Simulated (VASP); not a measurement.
TiH2: single point with LDA

The system is TiH2.

```xyz
3
Lattice="-1.5766 1.5766 2.0511 1.5766 -1.5766 2.0511 1.5766 1.5766 -2.0511" Properties=species:S:1:pos:R:3 pbc="T T T"
Ti    0.0000    0.0000    0.0000
H     0.0000    1.5766    1.0255
H     1.5766    0.0000    1.0255
```

```json
{"Program": "VASP 6.6.1", "Task": "single point", "Functional": "LDA", "Potentials or basis": "VASP PAW LDA potentials, release 64 (Ti_sv, H)", "Cutoff": "520 eV", "k mesh": "18 × 18 × 18", "Occupations": "gaussian, width 0.1 eV", "Spin": "no spin polarisation", "Dipole correction": "no", "Further INCAR settings": "ALGO = Normal; EDIFF = 1e-06; NBANDS = 14"}
```

* Pressure: 0.2 GPa
* Band gap on the k mesh: zero (bands 7 and 8 overlap by 0.73 eV)

Levels at points of the mesh, in eV from the Fermi level:
```csv
k point,band 3,band 4,band 5,band 6,band 7,band 8,band 9,band 10,band 11,band 12
"(0.00, 0.00, 0.00)",-32.84,-32.81,-10.69,-0.41,-0.41,0.00,0.98,1.29,1.89,15.03
"(0.50, 0.00, 0.00)",-32.93,-32.86,-7.43,-5.00,-0.50,0.18,2.32,2.66,5.25,7.19
"(0.50, 0.50, 0.00)",-32.99,-32.95,-5.80,-5.41,-3.21,2.34,2.56,2.84,7.31,8.13
"(0.50, 0.50, 0.50)",-33.05,-33.05,-6.60,-4.20,-3.12,2.61,2.65,2.65,7.29,7.29
```

It took 42 s on 1 thread of Intel(R) Xeon(R) 6975P-C (Granite Rapids) (shared host), peak memory 0.24 GiB.
